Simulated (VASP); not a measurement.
MnSi4C:

```
CELL_PARAMETERS angstrom
3.85994 0.00000 0.00000
0.00000 3.85994 0.00000
0.00000 0.00000 4.95472
ATOMIC_POSITIONS crystal
Mn 0.50000 0.50000 0.50000
Si 0.00000 0.50000 0.75436
Si 0.50000 0.00000 0.75436
Si 0.00000 0.50000 0.24564
Si 0.50000 0.00000 0.24564
C 0.00000 0.00000 0.00000
```

The cell was generated, and may not be a known phase.

| Quantity | Value |
| --- | --- |
| Program | VASP 6.6.1 |
| Task | relaxation of cell and atoms |
| Functional | PBE |
| Potentials or basis | VASP PAW PBE potentials, release 64 (Mn_pv, Si, C) |
| Cutoff | 600 eV |
| k mesh | 10 × 10 × 8 |
| Occupations | gaussian, width 0.1 eV |
| Spin | no spin polarisation |

At the start: pressure -0.3 GPa; volume 12.30 Å³/atom.

Task: Where does the relaxation end?

Result: Over 7 steps the energy falls by 3.2 meV/atom and the volume is 12.28 Å³/atom (-0.2 %); space group P4/mmm (No. 123, to 0.1 Å) before and after.

The path:
| step | energy change (eV) | largest force (eV/Å) | pressure (GPa) | volume (Å³) |
| --- | --- | --- | --- | --- |
| 1 | 0.0000 | 0.3243 | -0.31 | 73.82 |
| 2 | -0.0180 | 0.0285 | 0.30 | 73.57 |
| 3 | -0.0185 | 0.0393 | 0.46 | 73.51 |
| 4 | -0.0185 | 0.0316 | 0.44 | 73.52 |
| 5 | -0.0190 | 0.0021 | -0.43 | 73.87 |
| 6 | -0.0192 | 0.0121 | -0.14 | 73.75 |
| 7 | -0.0193 | 0.0001 | 0.01 | 73.68 |

Final structure:
```
CELL_PARAMETERS angstrom
3.83545 0.00000 0.00000
0.00000 3.83545 0.00000
0.00000 0.00000 5.00837
ATOMIC_POSITIONS crystal
Mn 0.50000 0.50000 0.50000
Si 0.00000 0.50000 0.75079
Si 0.50000 0.00000 0.75079
Si 0.00000 0.50000 0.24921
Si 0.50000 0.00000 0.24921
C 0.00000 0.00000 0.00000
```

Caveat: the run has no spin polarisation.

The PBE cell relaxation behind this (6 atoms in its input) took 17 min (wall time) on one MPI rank of Intel Xeon 8259CL. Command: `mpirun -np 1 vasp_std > vasp.out`. The host was shared with other jobs, which can slow a run.
